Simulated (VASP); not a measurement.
Here is a VASP 6.6.1 calculation.

INCAR

```
SYSTEM = GaCu6Si
  ALGO = Fast
  EDIFF = 1E-6
  EDIFFG = -0.04
  ENCUT = 600
  GGA = PE
  IBRION = 2
  ISIF = 3
  ISMEAR = 0
  ISYM = 0
  LASPH = .TRUE.
  LCHARG = .FALSE.
  LREAL = Auto
  LWAVE = .FALSE.
  NELM = 60
  NSW = 70
  PREC = Accurate
  SIGMA = 0.1
```

KPOINTS

```
Automatic mesh
0
Gamma
  2 2 2
  0.5 0.5 0.5
```

File POSCAR:

```
GaCu6Si
1.0
    5.9720926000      0.0000000000      0.0000000000
    0.0000000000      5.9720926000      0.0000000000
    0.0000000000      0.0000000000      5.9720926000
Si Cu Ga
2 12 2
Direct
    0.0003302987      0.9901058811      0.4955205495
    0.2490214757      0.7481203796      0.7523137220
    0.9990468116      0.0023337893      0.9974115787
    0.4894417910      0.9964786663      0.9977139475
    0.0030557288      0.5017785928      0.0040540207
    0.2509503501      0.2505527954      0.2465965699
    0.4983679527      0.5020104401      0.0036985141
    0.5027369113      0.0012578380      0.5020356889
    0.7509183723      0.2479365113      0.2538518630
    0.9952010181      0.4971354522      0.4965857509
    0.2505178809      0.7492120518      0.2476422311
    0.2550874519      0.2481788853      0.7443056216
    0.7487098024      0.7493247158      0.2478156701
    0.7509569967      0.7510273682      0.7489625859
    0.4962583354      0.4931458743      0.5044921408
    0.7570004255      0.2491388195      0.7420752861
```

Potentials or basis: VASP PAW PBE potentials, release 64 (Si, Cu, Ga_d).

The run is started by

```console
$ cat potpaw_PBE.64/Si/POTCAR potpaw_PBE.64/Cu/POTCAR potpaw_PBE.64/Ga_d/POTCAR > POTCAR
$ mpirun -np 1 vasp_std > vasp.out
```

(1) What does it give for the band gap on the k mesh?

(2) Estimate the relaxed volume.

(3) What does it give for the space group after relaxing (to 0.1 Å)?

(4) Predict the relaxed cell.

Answers

(1) zero (bands 83 and 84 overlap by 0.45 eV).

(2) 12.59 Å³/atom.

(3) C2/m (No. 12).

(4) a = 5.653 Å, b = 5.650 Å, c = 6.310 Å, α = 89.94°, β = 90.05°, γ = 92.10°.

Caveat: the k points lie up to 0.56 Å⁻¹ apart in the final cell.

Run time: the PBE cell relaxation behind this (16 atoms in its input) needed 34 min (wall time) on one MPI rank of Intel Xeon 6975P-C (Granite Rapids). The host was shared, so the time is rough.
